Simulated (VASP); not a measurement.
# Ir (Fm-3m) in VASP: further runs

Ir is run at these levels: PBE, r2SCAN; tasks: electric field gradients.

Program: VASP 6.6.1. These are calculated values, not measurements. Logs are shortened: lines on timing, memory, paths and dates and some standing lists are left out, and cuts for length are marked.

### Step 1. The cell of the first run

The structure is cubic, space group Fm-3m (No. 225). The conventional cell has a = 3.839 Å, b = 3.839 Å, c = 3.839 Å, α = 90.00°, β = 90.00°, γ = 90.00°. Ir (site symmetry m-3m) has 12 Ir at 2.71 Å within 3.6 Å.

### Step 2. Electric field gradients, PBE

File INCAR:

```
PREC     = Accurate       # precision mode
ENCUT    = 400            # plane-wave cutoff, eV
EDIFF    = 1E-8           # SCF threshold, eV
ISMEAR   = -1             # smearing method
SIGMA    = 0.05           # smearing width, eV
LREAL    = F              # projectors in reciprocal space
LASPH    = T              # aspherical terms in the spheres
NELM     = 120            # most SCF steps
ALGO     = Normal         # electronic algorithm
ISIF     = 2              # what is computed and relaxed
LWAVE    = F              # write WAVECAR
LCHARG   = F              # write CHGCAR
GGA      = PE             # functional
LEFG     = T            
NBANDS   = 10             # bands
GGA_COMPAT= F
```

File KPOINTS:

```
regular mesh
0
Gamma
  18 18 18
```

File POSCAR:

```
Ir
1.0
    0.0000000000      1.9197000000      1.9197000000
    1.9197000000      0.0000000000      1.9197000000
    1.9197000000      1.9197000000      0.0000000000
Ir
1
Direct
    0.0000000000      0.0000000000      0.0000000000
```

Potentials or basis: VASP PAW PBE potentials, release 64 (Ir).

Started as:

```console
$ cat potpaw_PBE.64/Ir/POTCAR > POTCAR
$ mpirun -np 1 vasp_std > vasp.out
```

OUTCAR:

```text
PREC = Accurate
   ENCUT = 400
   EDIFF = 1E-8
   ISMEAR = -1
   LREAL = F
   LASPH = T
   NELM = 120
   ISIF = 2
   GGA = PE

 ion  position               nearest neighbor table
   1  0.000  0.000  0.000-

  LATTYP: Found a face centered cubic cell.
 ALAT       =     3.8394000000

  Lattice vectors:

 A1 = (   0.0000000000,   1.9197000000,   1.9197000000)
 A2 = (   1.9197000000,   0.0000000000,   1.9197000000)
 A3 = (   1.9197000000,   1.9197000000,   0.0000000000)

Analysis of symmetry for initial positions (statically):
=====================================================================
 Subroutine PRICEL returns:
 Original cell was already a primitive cell.

 Routine SETGRP: Setting up the symmetry group for a
 face centered cubic supercell.

 Subroutine GETGRP returns: Found 48 space group operations
 (whereof 48 operations were pure point group operations)
 out of a pool of 48 trial point group operations.

The static configuration has the point symmetry O_h .

Analysis of symmetry for dynamics (positions and initial velocities):
=====================================================================
 Subroutine PRICEL returns:
 Original cell was already a primitive cell.

 Routine SETGRP: Setting up the symmetry group for a
 face centered cubic supercell.

 Subroutine GETGRP returns: Found 48 space group operations
 (whereof 48 operations were pure point group operations)
 out of a pool of 48 trial point group operations.

The dynamic configuration has the point symmetry O_h .

 Subroutine INISYM returns: Found 48 space group operations
 (whereof 48 operations are pure point group operations),
 and found     1 'primitive' translations

----------------------------------------------------------------------------------------

                                     Primitive cell

  volume of cell :      14.1491

  direct lattice vectors                    reciprocal lattice vectors
     0.000000000  1.919700000  1.919700000    -0.260457363  0.260457363  0.260457363
     1.919700000  0.000000000  1.919700000     0.260457363 -0.260457363  0.260457363
     1.919700000  1.919700000  0.000000000     0.260457363  0.260457363 -0.260457363

  length of vectors
     2.714865776  2.714865776  2.714865776     0.451125386  0.451125386  0.451125386

  position of ions in fractional coordinates (direct lattice)
     0.000000000  0.000000000  0.000000000

  ion indices of the primitive-cell ions
   primitive index   ion index
                 1           1

----------------------------------------------------------------------------------------

 KPOINTS: regular mesh

Automatic generation of k-mesh.
 Grid dimensions read from file:
 generate k-points for:   18   18   18

 Generating k-lattice:

  Cartesian coordinates                     Fractional coordinates (reciprocal lattice)
    -0.014469854  0.014469854  0.014469854     0.055555556  0.000000000  0.000000000
     0.014469854 -0.014469854  0.014469854     0.000000000  0.055555556  0.000000000
     0.014469854  0.014469854 -0.014469854     0.000000000  0.000000000  0.055555556

  Length of vectors
     0.025062521  0.025062521  0.025062521

  Shift w.r.t. Gamma in fractional coordinates (k-lattice)
     0.000000000  0.000000000  0.000000000

 Subroutine IBZKPT returns following result:
 ===========================================

 Found    195 irreducible k-points:

 Following reciprocal coordinates:
            Coordinates               Weight
  0.000000  0.000000  0.000000      1.000000
  0.055556  0.000000  0.000000      8.000000
  0.111111  0.000000  0.000000      8.000000
  0.166667  0.000000  0.000000      8.000000
  0.222222  0.000000  0.000000      8.000000
  0.277778  0.000000  0.000000      8.000000
[... 16 lines left out ...]
 -0.277778  0.055556  0.000000     24.000000
 -0.222222  0.055556  0.000000     24.000000
 [... further k-points ...]
   k-points           NKPTS =    195   k-points in BZ     NKDIM =    195   number of bands    NBANDS=     10
   number of dos      NEDOS =    301   number of ions     NIONS =      1
   total plane-waves  NPLWV =   5832
   dimension x,y,z NGX =    18 NGY =   18 NGZ =   18
   dimension x,y,z NGXF=    36 NGYF=   36 NGZF=   36
   ions per type =               1
   NGX,Y,Z   is equivalent  to a cutoff of  11.02, 11.02, 11.02 a.u.
   NGXF,Y,Z  is equivalent  to a cutoff of  22.04, 22.04, 22.04 a.u.
 SYSTEM =  unknown system
   PREC   = accura    normal or accurate (medium, high low for compatibility)
   ISTART =      0    job   : 0-new  1-cont  2-samecut
   ICHARG =      2    charge: 1-file 2-atom 10-const
   ISPIN  =      1    spin polarized calculation?
   LNONCOLLINEAR =      F non collinear calculations
   LSORBIT =      F    spin-orbit coupling
   LASPH  =      T    aspherical Exc in radial PAW
   ENCUT  =  400.0 eV  29.40 Ry    5.42 a.u.   4.43  4.43  4.43*2*pi/ulx,y,z
   NELM   =    120;   NELMIN=  2; NELMDL= -5     # of ELM steps
   EDIFF  = 0.1E-07   stopping-criterion for ELM
   LREAL  =      F    real-space projection
   EDIFFG = 0.1E-06   stopping-criterion for IOM
   NSW    =      0    number of steps for IOM
   IBRION =     -1    ionic relax: 0-MD 1-quasi-New 2-CG
   NFREE  =      0    steps in history (QN), initial steepest desc. (CG)
   ISIF   =      2    stress and relaxation
   ISYM   =      2    0-nonsym 1-usesym 2-fastsym
   POTIM  = 0.5000    time-step for ionic-motion
   TEBEG  =    0.0;   TEEND  =   0.0 temperature during run
   PSTRESS=    0.0 pullay stress
   NELECT =       9.0000    total number of electrons
   NUPDOWN=      -1.0000    fix difference up-down
   EMIN   =  10.00;   EMAX   =-10.00  energy-range for DOS
   EFERMI =   0.00;   METHOD = LEGACY
   ISMEAR =    -1;   SIGMA  =   0.05  broadening in eV -4-tet -1-fermi 0-gaus
   EFERMI_NEDOS =   21; number of points for ismear=-14 and -15
   IALGO  =     38    algorithm
   IMIX   =      4    mixing-type and parameters
     AMIX     =   0.40;   BMIX     =  1.00
     AMIX_MAG =   1.60;   BMIX_MAG =  1.00
  volume/ion in A,a.u.               =      14.15        95.48
  Fermi-wavevector in a.u.,A,eV,Ry     =   1.407923  2.660589 26.970118  1.982248
  Thomas-Fermi vector in A             =   2.530133
   LORBIT       =      0    0 simple, 1 ext, 2 COOP (PROOUT), +10 PAW based schemes
   GGA     = PE    functional components
   LHFCALC =     F    Hartree Fock is set to
   AEXX    =    0.0000 exact exchange contribution
   IVDW    =     0    specifies the selected vdW correction
   LEPSILON=     F    determine dielectric tensor
   LRPA    =     F    only Hartree local field effects (RPA)
 non-spin polarized calculation
  energy-cutoff  :      400.00
  volume of cell :       14.15
 maximum number of plane-waves:       271
 NGX is ok and might be reduce to    18

 number of electron       8.9999998 magnetization

 Free energy of the ion-electron system (eV)
  ---------------------------------------------------
  ext. energy  EPLUGINS =         0.00000000
  ---------------------------------------------------
  free energy    TOTEN  =        -8.84430438 eV

  energy without entropy =       -8.83610967  energy(sigma->0) =       -8.84020702

 E-fermi :  10.4361     XC(G=0): -13.9876

 val. band max:       10.4356643091   @ k =   0.5000   0.2222   0.1111
 cond. band min:      10.4463012208   @ k =   0.3333   0.1111   0.0556
 fundamental gap:      0.0106369117
 Fermi energy:        10.4360590888

 k-point     1 :       0.0000    0.0000    0.0000
  band No.  band energies     occupation
      1      -0.7139      2.00000
      2       6.5200      2.00000
      3       6.5200      2.00000
      4       6.5200      2.00000
      5       9.2086      2.00000
      6       9.2086      2.00000
      7      24.7289      0.00000
      8      30.3150      0.00000
      9      30.3150      0.00000
     10      30.3150      0.00000

 k-point     2 :       0.0556    0.0000    0.0000
  band No.  band energies     occupation
      1      -0.5763      2.00000
      2       6.4460      2.00000
      3       6.5800      2.00000
      4       6.5800      2.00000
      5       9.1695      2.00000
      6       9.1695      2.00000
      7      24.9675      0.00000
      8      29.5693      0.00000
      9      30.5415      0.00000
     10      30.5415      0.00000
[... 274 lines left out ...]
 k-point    24 :      -0.2222    0.0556    0.0000
  band No.  band energies     occupation
      1       1.5008      2.00000
      2       5.8543      2.00000
      3       6.9758      2.00000
      4       7.0678      2.00000
      5       8.9201      2.00000
      6       9.7803      2.00000
      7      24.5723      0.00000
      8      27.3617      0.00000
      9      32.4663      0.00000
     10      33.6951      0.00000

 [... further k-points ...]
[... 5 lines left out ...]
  --------------------------------------------------------------------------------------
  -------------------------------------------------------------------------------------
  Total        0.8563835      0.8563835      0.8563835      0.0000000      0.0000000      0.0000000
  in kB       96.9725476     96.9725476     96.9725476      0.0000000      0.0000000      0.0000000
  external PRESSURE =      96.9725476 kB  Pullay stress =       0.0000000 kB

 VOLUME and BASIS-vectors are now :
 -----------------------------------------------------------------------------
  energy-cutoff  :      400.00
  volume of cell :       14.15
      direct lattice vectors                 reciprocal lattice vectors
     0.000000000  1.919700000  1.919700000    -0.260457363  0.260457363  0.260457363
     1.919700000  0.000000000  1.919700000     0.260457363 -0.260457363  0.260457363
     1.919700000  1.919700000  0.000000000     0.260457363  0.260457363 -0.260457363

 POSITION                                       TOTAL-FORCE (eV/Angst)
 -----------------------------------------------------------------------------------
      0.00000      0.00000      0.00000        -0.000000      0.000000      0.000000
 -----------------------------------------------------------------------------------
    total drift:                                0.000000     -0.000000     -0.000000

  FREE ENERGIE OF THE ION-ELECTRON SYSTEM (eV)
  ---------------------------------------------------
  free  energy   TOTEN  =        -8.8443043800 eV

  energy  without entropy=       -8.8361096660  energy(sigma->0) =       -8.84020702

 Electric field gradients (V/A^2)
---------------------------------------------------------------------
 ion       V_xx      V_yy      V_zz      V_xy      V_xz      V_yz
---------------------------------------------------------------------
   1      -0.000    -0.000     0.000     0.000     0.000     0.000
---------------------------------------------------------------------

 Electric field gradients after diagonalization (V/A^2)
 (convention: |V_zz| > |V_xx| > |V_yy|)
----------------------------------------------------------------------
 ion       V_xx      V_yy      V_zz     asymmetry (V_yy - V_xx)/ V_zz
----------------------------------------------------------------------
   1      -0.000    -0.000     0.000       0.000
----------------------------------------------------------------------

           NMR quadrupolar parameters

 Cq : quadrupolar parameter    Cq=e*Q*V_zz/h
 eta: asymmetry parameters     (V_yy - V_xx)/ V_zz
 Q  : nuclear electric quadrupole moment in mb (millibarn)
----------------------------------------------------------------------
 ion       Cq(MHz)       eta       Q (mb)
----------------------------------------------------------------------
   1       0.000       0.000       1.000
----------------------------------------------------------------------
```

Run time: 23 s. Hardware: 1 thread of Intel Xeon 8481C, shared host; peak memory 0.13 GiB.

Results:

```
Free energy                             : -8.8443 eV
Pressure                                : 9.7 GPa
Band gap on the k mesh                  : zero (an odd number of electrons rules out a gap without spin polarisation)
Largest electric field gradient by atom : under 0.05 V/Å² on every atom
```

Levels at points of the mesh, in eV from the Fermi level:
| k point | band 2 | band 3 | band 4 | band 5 | band 6 | band 7 |
| --- | --- | --- | --- | --- | --- | --- |
| (0.00, 0.00, 0.00) | -3.92 | -3.92 | -3.92 | -1.23 | -1.23 | 14.29 |
| (0.50, 0.00, 0.00) | -4.02 | -4.02 | -0.79 | 0.87 | 0.87 | 7.23 |
| (0.50, 0.50, 0.00) | -7.37 | 0.83 | 1.45 | 1.45 | 1.67 | 10.48 |

Caveat: the cell stands under pressure; spin-orbit coupling is left out, which moves the levels of the heavy elements.

### Step 3. Electric field gradients, PBE, non-collinear spin, zero start, spin-orbit coupling

INCAR, as its differences from that of step 2:

```diff
@@ -7,3 +7,3 @@
 LASPH    = T              # aspherical terms in the spheres
-NELM     = 120            # most SCF steps
+NELM     = 200            # most SCF steps
 ALGO     = Normal         # electronic algorithm
@@ -12,5 +12,11 @@
 LCHARG   = F              # write CHGCAR
+LNONCOLLINEAR= T              # non-collinear magnetism
+MAGMOM   = 0 0 0          # initial moments
+LORBIT   = 11             # projections on sites
+LSORBIT  = T              # spin-orbit coupling
+GGA_COMPAT= F            
+LORBMOM  = T            
+LMAXMIX  = 4              # l up to which the mixer works
 GGA      = PE             # functional
 LEFG     = T            
-NBANDS   = 10             # bands
-GGA_COMPAT= F
+NBANDS   = 20             # bands
```

File KPOINTS:

```
Automatic mesh
0
Gamma
  18 18 18
```

POSCAR is that of step 2.

Potentials or basis: VASP PAW PBE potentials, release 64 (Ir).

Started as:

```console
$ cat potpaw_PBE.64/Ir/POTCAR > POTCAR
$ mpirun -np 1 vasp_ncl > vasp.out
```

OUTCAR:

```text
PREC = Accurate
   ENCUT = 400
   EDIFF = 1E-8
   ISMEAR = -1
   LREAL = F
   LASPH = T
   NELM = 200
   ISIF = 2
   LNONCOLLINEAR = T
   LORBIT = 11
   LSORBIT = T
   GGA = PE

 ion  position               nearest neighbor table
   1  0.000  0.000  0.000-

  LATTYP: Found a face centered cubic cell.
 ALAT       =     3.8394000000

  Lattice vectors:

 A1 = (   0.0000000000,   1.9197000000,   1.9197000000)
 A2 = (   1.9197000000,   0.0000000000,   1.9197000000)
 A3 = (   1.9197000000,   1.9197000000,   0.0000000000)

Analysis of symmetry for initial positions (statically):
=====================================================================
 Subroutine PRICEL returns:
[... 824 lines left out ...]
  1         0.000   0.000   0.000
 ----------------------------------------
            0.000   0.000   0.000

 Spin-Orbit-Coupling matrix elements

 Ion:    1  E_soc:     -0.7729242
 l=   1
     0.0000000    -0.0388816    -0.0388816
    -0.0388816     0.0000000    -0.0388816
    -0.0388816    -0.0388816     0.0000000
 l=   2
     0.0000000    -0.0156232     0.0000000    -0.0156232    -0.0743159
    -0.0156232     0.0000000    -0.0557369    -0.0156232    -0.0185790
     0.0000000    -0.0557369     0.0000000    -0.0557369     0.0000000
    -0.0156232    -0.0156232    -0.0557369     0.0000000    -0.0185790
    -0.0743159    -0.0185790     0.0000000    -0.0185790     0.0000000
 l=   3
     0.0000000     0.0000000     0.0000000     0.0000000     0.0000000     0.0000000     0.0000000
     0.0000000     0.0000000     0.0000000     0.0000000     0.0000000     0.0000000     0.0000000
     0.0000000     0.0000000     0.0000000     0.0000000     0.0000000     0.0000000     0.0000000
     0.0000000     0.0000000     0.0000000     0.0000000     0.0000000     0.0000000     0.0000000
     0.0000000     0.0000000     0.0000000     0.0000000     0.0000000     0.0000000     0.0000000
     0.0000000     0.0000000     0.0000000     0.0000000     0.0000000     0.0000000     0.0000000
     0.0000000     0.0000000     0.0000000     0.0000000     0.0000000     0.0000000     0.0000000

 total charge

# of ion       s       p       d       tot
------------------------------------------
    1        0.674   0.755   6.972   8.401

 magnetization (x)

# of ion       s       p       d       tot
------------------------------------------
    1        0.000  -0.000  -0.000  -0.000

 magnetization (y)

# of ion       s       p       d       tot
------------------------------------------
    1        0.000  -0.000  -0.000  -0.000

 magnetization (z)

# of ion       s       p       d       tot
------------------------------------------
    1        0.000  -0.000   0.000  -0.000
```

OSZICAR:

```text
N       E                     dE             d eps       ncg     rms          rms(c)
DAV:   1     0.630032400866E+02    0.63003E+02   -0.33650E+03  8008   0.719E+02
DAV:   2    -0.804772828213E+01   -0.71051E+02   -0.63042E+02  8160   0.234E+02
DAV:   3    -0.974366990985E+01   -0.16959E+01   -0.16772E+01  9344   0.422E+01
DAV:   4    -0.976566824767E+01   -0.21998E-01   -0.21989E-01  8880   0.423E+00
DAV:   5    -0.976629366460E+01   -0.62542E-03   -0.62540E-03  9268   0.736E-01    0.172E+01
DAV:   6    -0.932227703376E+01    0.44402E+00   -0.38899E-01  9116   0.106E+01    0.820E+00
DAV:   7    -0.923479584353E+01    0.87481E-01   -0.12689E-01 10300   0.553E+00    0.359E+00
DAV:   8    -0.923124041294E+01    0.35554E-02   -0.32970E-03  8340   0.572E-01    0.138E+00
DAV:   9    -0.922846384565E+01    0.27766E-02   -0.42680E-03  8820   0.966E-01    0.448E-01
DAV:  10    -0.922823039009E+01    0.23346E-03   -0.16525E-04  8844   0.192E-01    0.150E-02
DAV:  11    -0.922823285736E+01   -0.24673E-05   -0.10672E-06 10280   0.841E-03    0.911E-03
DAV:  12    -0.922823487926E+01   -0.20219E-05   -0.45935E-07  8696   0.642E-03    0.163E-03
DAV:  13    -0.922823484092E+01    0.38336E-07   -0.21733E-08 10108   0.177E-03    0.375E-04
DAV:  14    -0.922823482573E+01    0.15194E-07   -0.14636E-09  4440   0.525E-04    0.194E-04
DAV:  15    -0.922823483138E+01   -0.56488E-08   -0.12566E-10  4136   0.151E-04
   1 F= -.92282348E+01 E0= -.92238856E+01  d E =-.869848E-02  mag=    -0.0000     0.0000     0.0000
```

stdout:

```text
POSCAR found type information on POSCAR Ir
 POSCAR found :  1 types and       1 ions
 scaLAPACK will be used
 LDA part: xc-table for (Slater+PW92), standard interpolation
 POSCAR, INCAR and KPOINTS ok, starting setup
 FFT: planning ... GRIDC
 FFT: planning ... GRID_SOFT
 FFT: planning ... GRID
 WAVECAR not read
 entering main loop
ion   1
```

Wall time 82 s (1 thread of Intel Xeon 8481C, shared host); peak memory 0.19 GiB.

Results:

| Property | Result |
| --- | --- |
| Free energy | -9.2282 eV |
| Pressure | 10.7 GPa |
| Net moment | 0.00 μB per cell |
| Largest electric field gradient by atom | under 0.05 V/Å² on every atom |
| Valence electrons inside the program's atomic spheres | Ir 8.40 |

Moments on the atoms (μB; x, y, z):
```
Ir  0.00 0.00 0.00
```

Caveat: the cell stands under pressure.

(Part 1 of 2 ends here.)
